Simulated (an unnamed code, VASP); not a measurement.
# Two plane-wave programs on SrTiO3

```
Sr Ti O
1.0
     3.98347    0.00000    0.00000
     0.00000    3.98347    0.00000
     0.00000    0.00000    3.98347
Sr Ti O
1 1 3
Direct
  0.50000 0.50000 0.50000
  0.00000 0.00000 0.00000
  0.50000 0.00000 0.00000
  0.00000 0.50000 0.00000
  0.00000 0.00000 0.50000
```

Alike in both runs: task single point; functional r2SCAN; k mesh 8 × 8 × 8; occupations gaussian, width 0.02 eV; no spin polarisation.

|  | VASP | unnamed code |
| --- | --- | --- |
| version | VASP 6.6.1 | unnamed code |
| potentials or method | VASP PAW PBE potentials, release 64 (Sr_sv, Ti_sv, O) | scalar-relativistic, plane waves, PAW |
| plane-wave cutoff (eV) | 520 | 500 |
| valence electrons in the cell | 40 | 40 |

|  | VASP | unnamed code | unnamed code less VASP |
| --- | --- | --- | --- |
| gap on the k mesh at the Fermi level (eV) | 2.14 | 2.13 | -0.014 |
| least direct gap on the mesh (eV) | 2.55 | 2.52 | -0.028 |
| pressure (GPa) | -8.9 | -9.7 | -0.76 |

VASP's potentials were made for PBE, not for r2SCAN. The functional is the same, so the differences come from potentials, cutoffs and numerics.

How long it took:

- unnamed code: 1.6 s of wall time on 2 threads of an AMD EPYC 9R45 (Zen 5), started by `dft run input.yaml --threads 2 --pin off --max-ram 5120MiB --backend cpu --events-out ev --progress --plain --runs-dir out`.

Each time is that of a single run on a host shared with other jobs, which can slow it. A run may also have computed things that aren't shown. The unnamed code was a development build.
